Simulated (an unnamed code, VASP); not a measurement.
**One calculation of C, two programs**

```
CELL_PARAMETERS angstrom
2.51863 0.00000 0.00000
-1.25931 2.18120 0.00000
0.00000 0.00000 8.02287
ATOMIC_POSITIONS crystal
C 0.00000 0.00000 0.09148
C 0.00000 0.00000 0.59148
C 0.00000 0.00000 0.40852
C 0.00000 0.00000 0.90852
C 0.33333 0.66667 0.15668
C 0.66667 0.33333 0.65668
C 0.33333 0.66667 0.34332
C 0.66667 0.33333 0.84332
```

Change from the starting cell: mode 21 frozen in at -0.012 Å, strain +e along z and -e/2 along x and y -0.0233.

Alike in both runs: task single point; functional LDA; k mesh 12 × 12 × 4; occupations gaussian, width 0.05 eV; no spin polarisation.

|  | VASP | unnamed code |
| --- | --- | --- |
| version | VASP 6.6.1 | unnamed code |
| potentials or method | VASP PAW LDA potentials, release 64 (C), cutoff 520 eV | scalar-relativistic, plane waves, PAW |
| valence electrons in the cell | 32 | 32 |

The unnamed code gave:

```
gap on the k mesh at the Fermi level (eV)                     : 4.00
least direct gap on the mesh (eV)                             : 4.56
pressure (GPa)                                                : 1.7
traceless stress, the component that is largest in VASP (GPa) : 33.32
rms of the force components (eV/Å)                            : 0.642
```

Q: Which values does VASP return?

A: gap on the k mesh at the Fermi level (eV): 3.99; least direct gap on the mesh (eV): 4.56; pressure (GPa): 3.5; traceless stress, the component that is largest in VASP (GPa): 33.57; rms of the force components (eV/Å): 0.651.

LDA's correlation is that of Perdew and Zunger in VASP and of Perdew and Wang (1992) in the unnamed code. Atom by atom the forces differ by 0.009 eV/Å (rms over components).

How long it took:

- unnamed code: 4.4 s of wall time on 2 threads of an Arm Neoverse N1, started by `dft run input.yaml --threads 2 --pin off --max-ram 4096MiB --backend cpu --events-out ev --progress --plain --runs-dir out`.

Each time is that of a single run on a host shared with other jobs, which can slow it. A time includes anything else that the run computed. The unnamed code was a development build. These times show the scale of the cost.
